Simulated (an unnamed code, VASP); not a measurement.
This is a calculation of CuCl2 for VASP 6.6.1.

Contents of INCAR:

```
SYSTEM = CuCl2
PREC     = Accurate       ! precision mode
ENCUT    = 520            ! plane-wave cutoff, eV
EDIFF    = 1E-6           ! SCF threshold, eV
ISMEAR   = -1             ! smearing method
SIGMA    = 0.05           ! smearing width, eV
LREAL    = .FALSE.        ! projectors in reciprocal space
LASPH    = .TRUE.         ! aspherical terms in the spheres
NELM     = 80             ! most SCF steps
ALGO     = Normal         ! electronic algorithm
ISIF     = 2              ! what is computed and relaxed
LWAVE    = .FALSE.        ! write WAVECAR
LCHARG   = .TRUE.         ! write CHGCAR
GGA      = PS             ! functional
LELF     = .TRUE.         ! ELF
LVHAR    = .TRUE.       
NBANDS   = 20             ! bands
```

File KPOINTS:

```
regular mesh
0
G
  8 8 8
  0 0 0
```

File POSCAR:

```
CuCl2
1.0
   -2.2088285535      2.2088285535      6.7198656859
    2.2088285535     -2.2088285535      6.7198656859
    2.2088285535      2.2088285535     -6.7198656859
Cu Cl
1 2
Direct
    0.0000000000      0.0000000000      0.0000000000
    0.0000000000      0.5000000000      0.5000000000
    0.5000000000      0.0000000000      0.5000000000
```

Potentials or basis: VASP PAW PBE potentials, release 64 (Cu, Cl).

Run with:

```bash
$ cat potpaw_PBE.64/Cu/POTCAR potpaw_PBE.64/Cl/POTCAR > POTCAR
$ mpirun -np 1 vasp_std > vasp.out
```

Question: Translate it to the unnamed code. Potentials there: unnamed-code PAW.

Answer: As run (the cutoff follows the program's own potentials):

input.yaml

```yaml
crystal:
  lattice:
    - [-2.2088285535, 2.2088285535, 6.7198656859]
    - [2.2088285535, -2.2088285535, 6.7198656859]
    - [2.2088285535, 2.2088285535, -6.7198656859]
  atoms:
    - { symbol: Cu, position: [0.0, 0.0, 0.0] }
    - { symbol: Cl, position: [0.0, 0.5, 0.5] }
    - { symbol: Cl, position: [0.5, 0.0, 0.5] }
hamiltonian:
  xc: pbesol
  pseudopotentials: { kind: paw }
kpoints:
  mp_grid: { grid: [8, 8, 8] }
scf:
  occupations: { method: fermi_dirac, width: 0.05 }
output:
  forces: true
  stress: true
  eigenvalues: true
```

Potentials or basis: unnamed-code PAW.

Launch:

```bash
$ dft run input.yaml --threads 1 --pin off --max-ram 3584MiB --backend cpu --events-out ev --progress --plain --runs-dir out
```

Both were run:

|  | VASP | unnamed code | unnamed code less VASP |
| --- | --- | --- | --- |
| gap on the k mesh at the Fermi level (eV) | none | none | - |
| pressure (GPa) | 0.7 | 0.6 | -0.07 |
| traceless stress, the component that is largest in VASP (GPa) | -0.65 | -0.59 | +0.061 |

VASP's potentials were made for PBE, not for PBEsol. A gap of «none» marks a metal or a gap that the smearing closes. VASP's potentials hold 25 valence electrons a cell and the unnamed code's 33, so a difference there can come from the potentials and not from the codes.

Run times:

|  | VASP | unnamed code |
| --- | --- | --- |
| wall time | not given | 4.6 s |
| run on | 1 core | 2 threads |
| processor | Intel Xeon 6975P-C (Granite Rapids) | Arm Neoverse V1 |
| launch command | `mpirun -np 1 vasp_std > vasp.out` | `dft run input.yaml --threads 2 --pin off --max-ram 5632MiB --backend cpu --events-out ev --progress --plain --runs-dir out` |

Each run was timed once on a shared host, so it is rough. A time includes anything else that the run computed. The unnamed code was a development build. These times show the scale of the cost.
